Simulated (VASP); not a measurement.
# Sn3As2 (P6_3/mmc) in VASP: single point with PBE

Aim: the single point of Sn3As2 with PBE.

Program: VASP 6.6.1. These are calculated values, not measurements. Logs are shortened: lines on timing, memory, paths and dates and some standing lists are left out, and cuts for length are marked.

**1. The cell of the first run**

It takes space group P6_3/mmc (No. 194, hexagonal). Conventional cell: a = 4.167 Å, b = 4.167 Å, c = 19.117 Å, α = 90.00°, β = 90.00°, γ = 120.00°. Within 3.7 Å of Sn (site symmetry 3m) lie 3 As at 2.79 Å and 1 Sn at 3.08 Å. Sn (site symmetry -3m) has 6 As at 3.03 Å and 12 Sn at 4.03 to 4.17 Å within 4.2 Å. As (site symmetry 3m) has 6 Sn at 2.79 to 3.03 Å within 3.7 Å.

The cell was generated, and may not be a known phase.

**2. Single point, PBE**

The input, INCAR:

```
PREC     = Accurate       # precision mode
ENCUT    = 500            # plane-wave cutoff, eV
EDIFF    = 1E-6           # SCF threshold, eV
ISMEAR   = 0              # smearing method
SIGMA    = 0.2            # smearing width, eV
LREAL    = F              # projectors in reciprocal space
LASPH    = T              # aspherical terms in the spheres
NELM     = 120            # most SCF steps
ALGO     = Normal         # electronic algorithm
ISIF     = 2              # what is computed and relaxed
LWAVE    = F              # write WAVECAR
LCHARG   = F              # write CHGCAR
GGA      = PE             # functional
NBANDS   = 63             # bands
GGA_COMPAT= F
```

The input, KPOINTS:

```
regular mesh
0
Gamma
  5 5 1
```

The input, POSCAR:

```
Sn3As2
1.0
    4.1673390414     -0.0000000032      0.0000000000
   -2.0836695180      3.6090214776      0.0000000000
    0.0000000000      0.0000000000     19.1165859733
Sn As
6 4
Direct
    0.3333333333      0.6666666667      0.8306446239
    0.6666666667      0.3333333333      0.3306446239
    0.6666666667      0.3333333333      0.1693553761
    0.3333333333      0.6666666667      0.6693553761
    0.0000000000      0.0000000000      0.0000000000
    0.0000000000      0.0000000000      0.5000000000
    0.6666666667      0.3333333333      0.9040257934
    0.3333333333      0.6666666667      0.4040257934
    0.6666666667      0.3333333333      0.5959742066
    0.3333333333      0.6666666667      0.0959742066
```

Potentials or basis: VASP PAW PBE potentials, release 64 (Sn_d, As).

Started as:

```sh
$ cat potpaw_PBE.64/Sn_d/POTCAR potpaw_PBE.64/As/POTCAR > POTCAR
$ mpirun -np 1 vasp_std > vasp.out
```

OUTCAR:

```text
PREC = Accurate
   ENCUT = 500
   EDIFF = 1E-6
   ISMEAR = 0
   LREAL = F
   LASPH = T
   NELM = 120
   ISIF = 2
   GGA = PE

 ion  position               nearest neighbor table
   1  0.333  0.667  0.831-   7 2.79   7 2.79   7 2.79   4 3.08
   2  0.667  0.333  0.331-   8 2.79   8 2.79   8 2.79   3 3.08
   3  0.667  0.333  0.169-  10 2.79  10 2.79  10 2.79   2 3.08
   4  0.333  0.667  0.669-   9 2.79   9 2.79   9 2.79   1 3.08
   5  0.000  0.000  0.000-   7 3.03  10 3.03   7 3.03  10 3.03   7 3.03  10 3.03
   6  0.000  0.000  0.500-   8 3.03   9 3.03   9 3.03   8 3.03   9 3.03   8 3.03
   7  0.667  0.333  0.904-   1 2.79   1 2.79   1 2.79   5 3.03   5 3.03   5 3.03
   8  0.333  0.667  0.404-   2 2.79   2 2.79   2 2.79   6 3.03   6 3.03   6 3.03
   9  0.667  0.333  0.596-   4 2.79   4 2.79   4 2.79   6 3.03   6 3.03   6 3.03
  10  0.333  0.667  0.096-   3 2.79   3 2.79   3 2.79   5 3.03   5 3.03   5 3.03

  LATTYP: Found a hexagonal cell.
 ALAT       =     4.1673390414
 C/A-ratio  =     4.5872403909

  Lattice vectors:

 A1 = (   4.1673390414,  -0.0000000032,   0.0000000000)
 A2 = (  -2.0836695180,   3.6090214776,   0.0000000000)
 A3 = (   0.0000000000,   0.0000000000,  19.1165859733)

Analysis of symmetry for initial positions (statically):
=====================================================================
 Subroutine PRICEL returns:
 Original cell was already a primitive cell.

 Routine SETGRP: Setting up the symmetry group for a
 hexagonal supercell.

 Subroutine GETGRP returns: Found 24 space group operations
 (whereof 12 operations were pure point group operations)
 out of a pool of 24 trial point group operations.

The static configuration has the point symmetry D_3d.
 The point group associated with its full space group is D_6h.

Analysis of symmetry for dynamics (positions and initial velocities):
=====================================================================
 Subroutine PRICEL returns:
 Original cell was already a primitive cell.

 Routine SETGRP: Setting up the symmetry group for a
 hexagonal supercell.

 Subroutine GETGRP returns: Found 24 space group operations
 (whereof 12 operations were pure point group operations)
 out of a pool of 24 trial point group operations.

The dynamic configuration has the point symmetry D_3d.
 The point group associated with its full space group is D_6h.

 Subroutine INISYM returns: Found 24 space group operations
 (whereof 12 operations are pure point group operations),
 and found     1 'primitive' translations

----------------------------------------------------------------------------------------

                                     Primitive cell

  volume of cell :     287.5138

  direct lattice vectors                    reciprocal lattice vectors
     4.167339041 -0.000000003  0.000000000     0.239961278  0.138541708  0.000000000
    -2.083669518  3.609021478  0.000000000     0.000000000  0.277083416  0.000000000
     0.000000000  0.000000000 19.116585973     0.000000000  0.000000000  0.052310596

  length of vectors
     4.167339041  4.167339041 19.116585973     0.277083416  0.277083416  0.052310596

  position of ions in fractional coordinates (direct lattice)
     0.333333333  0.666666667  0.830644624
     0.666666667  0.333333333  0.330644624
     0.666666667  0.333333333  0.169355376
     0.333333333  0.666666667  0.669355376
     0.000000000  0.000000000  0.000000000
     0.000000000  0.000000000  0.500000000
     0.666666667  0.333333333  0.904025793
     0.333333333  0.666666667  0.404025793
     0.666666667  0.333333333  0.595974207
     0.333333333  0.666666667  0.095974207

  ion indices of the primitive-cell ions
   primitive index   ion index
                 1           1
                 2           2
                 3           3
                 4           4
                 5           5
                 6           6
                 7           7
                 8           8
                 9           9
                10          10

----------------------------------------------------------------------------------------

 KPOINTS: regular mesh

Automatic generation of k-mesh.
 Grid dimensions read from file:
 generate k-points for:    5    5    1

 Generating k-lattice:

  Cartesian coordinates                     Fractional coordinates (reciprocal lattice)
     0.047992256  0.027708342  0.000000000     0.200000000 -0.000000000  0.000000000
     0.000000000  0.055416683  0.000000000     0.000000000  0.200000000  0.000000000
     0.000000000  0.000000000  0.052310596     0.000000000  0.000000000  1.000000000

  Length of vectors
     0.055416683  0.055416683  0.052310596

  Shift w.r.t. Gamma in fractional coordinates (k-lattice)
     0.000000000  0.000000000  0.000000000

 Subroutine IBZKPT returns following result:
 ===========================================

 Found      5 irreducible k-points:

 Following reciprocal coordinates:
            Coordinates               Weight
  0.000000  0.000000  0.000000      1.000000
  0.200000  0.000000  0.000000      6.000000
  0.400000  0.000000  0.000000      6.000000
  0.200000  0.200000  0.000000      6.000000
  0.400000  0.200000  0.000000      6.000000
   k-points           NKPTS =      5   k-points in BZ     NKDIM =      5   number of bands    NBANDS=     63
   number of dos      NEDOS =    301   number of ions     NIONS =     10
   total plane-waves  NPLWV = 126000
   dimension x,y,z NGX =    30 NGY =   30 NGZ =  140
   dimension x,y,z NGXF=    60 NGYF=   60 NGZF=  280
   ions per type =               6   4
   NGX,Y,Z   is equivalent  to a cutoff of  11.97, 11.97, 12.17 a.u.
   NGXF,Y,Z  is equivalent  to a cutoff of  23.94, 23.94, 24.35 a.u.
 SYSTEM =  unknown system
   PREC   = accura    normal or accurate (medium, high low for compatibility)
   ISTART =      0    job   : 0-new  1-cont  2-samecut
   ICHARG =      2    charge: 1-file 2-atom 10-const
   ISPIN  =      1    spin polarized calculation?
   LNONCOLLINEAR =      F non collinear calculations
   LSORBIT =      F    spin-orbit coupling
   LASPH  =      T    aspherical Exc in radial PAW
   ENCUT  =  500.0 eV  36.75 Ry    6.06 a.u.   7.60  7.60 34.85*2*pi/ulx,y,z
   NELM   =    120;   NELMIN=  2; NELMDL= -5     # of ELM steps
   EDIFF  = 0.1E-05   stopping-criterion for ELM
   LREAL  =      F    real-space projection
   EDIFFG = 0.1E-04   stopping-criterion for IOM
   NSW    =      0    number of steps for IOM
   IBRION =     -1    ionic relax: 0-MD 1-quasi-New 2-CG
   NFREE  =      0    steps in history (QN), initial steepest desc. (CG)
   ISIF   =      2    stress and relaxation
   ISYM   =      2    0-nonsym 1-usesym 2-fastsym
   POTIM  = 0.5000    time-step for ionic-motion
   TEBEG  =    0.0;   TEEND  =   0.0 temperature during run
   PSTRESS=    0.0 pullay stress
   NELECT =     104.0000    total number of electrons
   NUPDOWN=      -1.0000    fix difference up-down
   EMIN   =  10.00;   EMAX   =-10.00  energy-range for DOS
   EFERMI =   0.00;   METHOD = LEGACY
   ISMEAR =     0;   SIGMA  =   0.20  broadening in eV -4-tet -1-fermi 0-gaus
   EFERMI_NEDOS =   21; number of points for ismear=-14 and -15
   IALGO  =     38    algorithm
   IMIX   =      4    mixing-type and parameters
     AMIX     =   0.40;   BMIX     =  1.00
     AMIX_MAG =   1.60;   BMIX_MAG =  1.00
  volume/ion in A,a.u.               =      28.75       194.02
  Fermi-wavevector in a.u.,A,eV,Ry     =   1.166451  2.204272 18.512186  1.360607
  Thomas-Fermi vector in A             =   2.302964
   LORBIT       =      0    0 simple, 1 ext, 2 COOP (PROOUT), +10 PAW based schemes
   GGA     = PE    functional components
   LHFCALC =     F    Hartree Fock is set to
   AEXX    =    0.0000 exact exchange contribution
   IVDW    =     0    specifies the selected vdW correction
   LEPSILON=     F    determine dielectric tensor
   LRPA    =     F    only Hartree local field effects (RPA)
 non-spin polarized calculation
 Gauss-broadening in eV      SIGMA  =   0.20
  energy-cutoff  :      500.00
  volume of cell :      287.51
 maximum number of plane-waves:      7335
 NGX is ok and might be reduce to    30

 number of electron     104.0000039 magnetization

 Free energy of the ion-electron system (eV)
  ---------------------------------------------------
  ext. energy  EPLUGINS =         0.00000000
  ---------------------------------------------------
  free energy    TOTEN  =       -41.91157822 eV

  energy without entropy =      -41.81462820  energy(sigma->0) =      -41.86310321

 E-fermi :   5.7702     XC(G=0):  -9.4065

 val. band max:        5.7482244839   @ k =   0.4000   0.0000   0.0000
 cond. band min:       5.8389466397   @ k =   0.2000   0.2000   0.0000
 fundamental gap:      0.0907221558
 Fermi energy:         5.7701691944

 k-point     1 :       0.0000    0.0000    0.0000
  band No.  band energies     occupation
      1     -16.0340      2.00000
      2     -16.0340      2.00000
      3     -15.9884      2.00000
      4     -15.9884      2.00000
      5     -15.9858      2.00000
      6     -15.9858      2.00000
[... 55 lines left out ...]
     62       8.3798      0.00000
     63       8.7578      0.00000

 k-point     2 :       0.2000    0.0000    0.0000
  band No.  band energies     occupation
      1     -16.0312      2.00000
      2     -16.0309      2.00000
      3     -15.9942      2.00000
      4     -15.9919      2.00000
      5     -15.9861      2.00000
      6     -15.9858      2.00000
[... 55 lines left out ...]
     62       8.8970      0.00000
     63       9.3420      0.00000

 k-point     3 :       0.4000    0.0000    0.0000
  band No.  band energies     occupation
      1     -16.0274      2.00000
      2     -16.0264      2.00000
      3     -16.0058      2.00000
      4     -15.9997      2.00000
      5     -15.9895      2.00000
      6     -15.9883      2.00000
[... 55 lines left out ...]
     62       8.5423      0.00000
     63       9.5715      0.00000

 k-point     4 :       0.2000    0.2000    0.0000
  band No.  band energies     occupation
      1     -16.0274      2.00000
      2     -16.0268      2.00000
      3     -16.0005      2.00000
      4     -15.9996      2.00000
      5     -15.9879      2.00000
      6     -15.9862      2.00000
[... 55 lines left out ...]
     62       9.1807      0.00000
     63       9.2965      0.00000

 k-point     5 :       0.4000    0.2000    0.0000
  band No.  band energies     occupation
      1     -16.0248      2.00000
      2     -16.0243      2.00000
      3     -16.0058      2.00000
      4     -16.0022      2.00000
      5     -15.9886      2.00000
      6     -15.9880      2.00000
[... 55 lines left out ...]
     62       9.5662      0.00000
     63       9.6475      0.00000

------------------------ aborting loop because EDIFF is reached ----------------------------------------

  FORCE on cell =-STRESS in cart. coord.  units (eV):
  Direction    XX          YY          ZZ          XY          YZ          ZX
  --------------------------------------------------------------------------------------
  -------------------------------------------------------------------------------------
  Total        0.2839645      0.2839645     -0.0836442     -0.0000000      0.0000000      0.0000000
  in kB        1.5823987      1.5823987     -0.4661092     -0.0000000      0.0000000      0.0000000
  external PRESSURE =       0.8995628 kB  Pullay stress =       0.0000000 kB

 VOLUME and BASIS-vectors are now :
 -----------------------------------------------------------------------------
  energy-cutoff  :      500.00
  volume of cell :      287.51
      direct lattice vectors                 reciprocal lattice vectors
     4.167339041 -0.000000003  0.000000000     0.239961278  0.138541708  0.000000000
    -2.083669518  3.609021478  0.000000000     0.000000000  0.277083416  0.000000000
     0.000000000  0.000000000 19.116585973     0.000000000  0.000000000  0.052310596

 POSITION                                       TOTAL-FORCE (eV/Angst)
 -----------------------------------------------------------------------------------
      0.00000      2.40601     15.87909        -0.000000      0.000000     -0.054589
      2.08367      1.20301      6.32080         0.000000      0.000000     -0.054589
      2.08367      1.20301      3.23750        -0.000000      0.000000      0.054589
      0.00000      2.40601     12.79579        -0.000000     -0.000000      0.054589
      0.00000      0.00000      0.00000         0.000000     -0.000000     -0.000000
      0.00000      0.00000      9.55829         0.000000     -0.000000     -0.000000
      2.08367      1.20301     17.28189        -0.000000     -0.000000      0.045242
      0.00000      2.40601      7.72359         0.000000     -0.000000      0.045242
      2.08367      1.20301     11.39299        -0.000000      0.000000     -0.045242
      0.00000      2.40601      1.83470         0.000000     -0.000000     -0.045242
 -----------------------------------------------------------------------------------
    total drift:                               -0.000000      0.000000      0.000000

  FREE ENERGIE OF THE ION-ELECTRON SYSTEM (eV)
  ---------------------------------------------------
  free  energy   TOTEN  =       -41.9115782183 eV

  energy  without entropy=      -41.8146281955  energy(sigma->0) =      -41.86310321
```

It took 2.2 min on 1 thread of Intel Xeon 8481C, shared host; peak memory 0.36 GiB.

What came out:

```
Free energy            : -41.9116 eV
Pressure               : 0.1 GPa
Largest force          : 0.055 eV/Å
Band gap on the k mesh : zero (bands 52 and 53 overlap by 0.39 eV)
```

Forces in eV/Å, atoms in the order of the input:
```
Sn   0.000  0.000 -0.055
Sn   0.000  0.000 -0.055
Sn   0.000  0.000  0.055
Sn   0.000  0.000  0.055
Sn   0.000  0.000  0.000
Sn   0.000  0.000  0.000
As   0.000  0.000  0.045
As   0.000  0.000  0.045
As   0.000  0.000 -0.045
As   0.000  0.000 -0.045
```

Levels at points of the mesh, in eV from the Fermi level:
```csv
k point,band 49,band 50,band 51,band 52,band 53,band 54,band 55,band 56
"(0.00, 0.00, 0.00)",-1.26,-0.52,-0.49,-0.15,1.13,1.13,1.47,1.47
```

Caveat: semilocal functionals underestimate gaps, and a narrow one can read as zero; spin-orbit coupling is left out, which moves the levels of the heavy elements.

The gap in the log of VASP goes by the Fermi energy; the results here count the filled bands.